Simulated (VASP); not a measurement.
Cu, 5 atoms in the cell. The cell holds a slab with vacuum, 5 atoms: a = 2.567 Å, b = 2.567 Å, c = 24.382 Å, α = 90.00°, β = 90.00°, γ = 120.00°. 

```yaml
Program: VASP 6.6.1
Task: density of states
Functional: PBE
Potentials_or_basis: VASP PAW PBE potentials, release 64 (Cu)
Cutoff: 520 eV
k_mesh: 15 × 15 × 1
Occupations: fermi-dirac, width 0.1 eV
Spin: no spin polarisation
Dipole_correction: yes
k_mesh_for_the_DOS: 23 × 23 × 1
Occupations_for_the_DOS: tetrahedron
Further_INCAR_settings: ALGO = Normal; EDIFF = 1e-06
```

Potentials or basis: VASP PAW PBE potentials, release 64 (Cu).

The run is started by

```sh
$ cat potpaw_PBE.64/Cu/POTCAR > POTCAR
$ cp INCAR.step1 INCAR
$ cp KPOINTS.step1 KPOINTS
$ mpirun -np 1 vasp_std > vasp.out
$ cp INCAR.step2 INCAR
$ cp KPOINTS.step2 KPOINTS
$ mpirun -np 1 vasp_std > vasp.out
```

Hardware: 1 thread of Intel Xeon 6975P-C, with other jobs on the host.

Estimate the wall time of this run.

Run time: 7.1 min on 1 thread of Intel Xeon 6975P-C, with other jobs on the host, peak memory 0.37 GiB. Counts: k points 56.
